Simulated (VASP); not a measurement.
Write the native input for VASP 6.6.1 that does the following.

```yaml
Task: single point
Functional: PBE
Potentials_or_basis: VASP PAW PBE potentials, release 64 (Be, Sn_d, S)
Cutoff: 520 eV
k_mesh: 8 × 8 × 6
Occupations: gaussian, width 0.01 eV
Spin: no spin polarisation
Dipole_correction: no
Further_INCAR_settings: ALGO = Normal; EDIFF = 1e-07; NBANDS = 33
```

The structure of BeSn2S3 lies in POSCAR:

```
BeSn2S3
1.0
    9.0231248388     -1.8200743722      0.0752891199
    9.0231248388      1.8200743722      0.0752891199
   -1.0406269739      0.0000000000      5.1655377290
Be Sn S
1 2 3
Direct
    0.9739802816      0.9739802816      0.4636133834
    0.3573523604      0.3573523604      0.7854519410
    0.6654747248      0.6654747248      0.3849399932
    0.5272956279      0.5272956279      0.5020526588
    0.8602022681      0.8602022681      0.4289520234
    0.2097242523      0.2097242523      0.7335717502
```

One way to write it, as run:

INCAR

```
ALGO = Normal
EDIFF = 1E-7
ENCUT = 520
GGA = PE
ISIF = 2
ISMEAR = 0
LASPH = T
LCHARG = F
LREAL = F
LWAVE = F
NBANDS = 33
NELM = 100
PREC = Accurate
SIGMA = 0.01
```

KPOINTS

```
k-points
0
Gamma
  8 8 6
```

Potentials or basis: VASP PAW PBE potentials, release 64 (Be, Sn_d, S).

The run is started by

```console
$ cat potpaw_PBE.64/Be/POTCAR potpaw_PBE.64/Sn_d/POTCAR potpaw_PBE.64/S/POTCAR > POTCAR
$ mpirun -np 1 vasp_std > vasp.out
```

It gave:

```json
{"Pressure": "0.0 GPa", "Largest force": "0.011 eV/Å", "Band gap on the k mesh": "1.06 eV (least direct gap 1.79 eV)"}
```

Caveat: spin-orbit coupling is left out, which moves the levels of the heavy elements.

Wall time 38 min on 1 thread of AMD EPYC (Zen 3) (shared host), peak memory 0.77 GiB.
